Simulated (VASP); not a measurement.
Input of a VASP 6.6.1 run:

The input INCAR:

```
PREC = Accurate
ENCUT = 520
EDIFF = 1E-6
ISMEAR = 0
SIGMA = 0.1
LREAL = Auto
LASPH = True
NELM = 60
ALGO = Normal
ISIF = 2
LWAVE = False
LCHARG = True
LDIPOL = True
IDIPOL = 3
DIPOL = 0.5 0.5 0.457
GGA = PE
IVDW = 12
LELF = True
LVHAR = True
LVACPOTAV = True
NBANDS = 114
```

Contents of KPOINTS:

```
Automatic mesh
0
Gamma
  3 3 1
```

File POSCAR:

```
TaN
1.0
    5.7615861975      0.0000000000      0.0000000000
    0.0000000000      5.8570264689      0.0000000000
    0.0000000000      0.0000000000     24.0217226648
N Ta
12 12
Direct
    0.0000000000      0.7500000000      0.3330319025
    0.0000000000      0.2500000000      0.3330319025
    0.5000000000      0.7500000000      0.3330319025
    0.5000000000      0.2500000000      0.3330319025
    0.0000000000      0.5000000000      0.4386099617
    0.0000000000      0.0000000000      0.4386099617
    0.5000000000      0.5000000000      0.4386099617
    0.5000000000      0.0000000000      0.4386099617
   -0.0010216187      0.2501058064      0.5456420542
   -0.0010116060      0.7474210937      0.5455143015
    0.5000808771      0.2501054070      0.5459760282
    0.5022339681      0.7508784282      0.5457891831
    0.2500000000      0.0000000000      0.3682245889
    0.2500000000      0.5000000000      0.3682245889
    0.7500000000      0.0000000000      0.3682245889
    0.7500000000      0.5000000000      0.3682245889
    0.2504925896      0.7498008471      0.4748396118
    0.2497431560      0.2500936697      0.4750363551
    0.7498561713      0.7502045073      0.4753088333
    0.7500055151      0.2498053291      0.4751390407
    0.2492783762      0.5004973895      0.5787354660
    0.2491810952     -0.0015760949      0.5802814411
    0.7488807252      0.4962398280      0.5818791485
    0.7557516494      0.0029923908      0.5832367254
```

Potentials or basis: VASP PAW PBE potentials, release 64 (N, Ta_pv).

The run is started by

```console
$ cat potpaw_PBE.64/N/POTCAR potpaw_PBE.64/Ta_pv/POTCAR > POTCAR
$ mpirun -np 1 vasp_std > vasp.out
```

Q: What does it give for the band gap on the k mesh?

A: Zero (bands 96 and 97 overlap by 0.07 eV).

Q: Estimate the largest force.

A: 3.376 eV/Å.

Q: What does it give for the dispersion energy per atom?

A: -0.320 eV.

Forces on the atoms (eV/Å):
```
N    0.014  0.000  2.951
N    0.019 -0.002  2.954
N   -0.013  0.002  2.951
N   -0.019 -0.001  2.956
N   -0.028 -0.006  0.304
N   -0.026 -0.008  0.335
N    0.032 -0.005  0.328
N    0.025  0.009  0.341
N    0.035 -0.056 -0.246
N    0.010  0.183 -0.133
N    0.095 -0.057 -0.195
N   -0.047 -0.051 -0.045
Ta  -0.001 -0.014 -3.364
Ta  -0.006  0.014 -3.376
Ta   0.000  0.003 -3.266
Ta   0.009 -0.005 -3.264
Ta  -0.067  0.071 -0.139
Ta   0.028 -0.087 -0.166
Ta   0.073 -0.003  0.139
Ta  -0.025 -0.019  0.075
Ta   0.080  0.050  0.719
Ta   0.224 -0.024  0.466
Ta   0.002  0.199  0.018
Ta  -0.414 -0.194 -0.345
```

Caveat: the k points lie up to 0.36 Å⁻¹ apart; spin-orbit coupling is left out, which moves the levels of the heavy elements.

The PBE+D3(BJ) single point behind this (24 atoms in its input) took 38 min of wall time on one MPI rank of Intel Xeon 8259CL. The host was shared with other jobs.
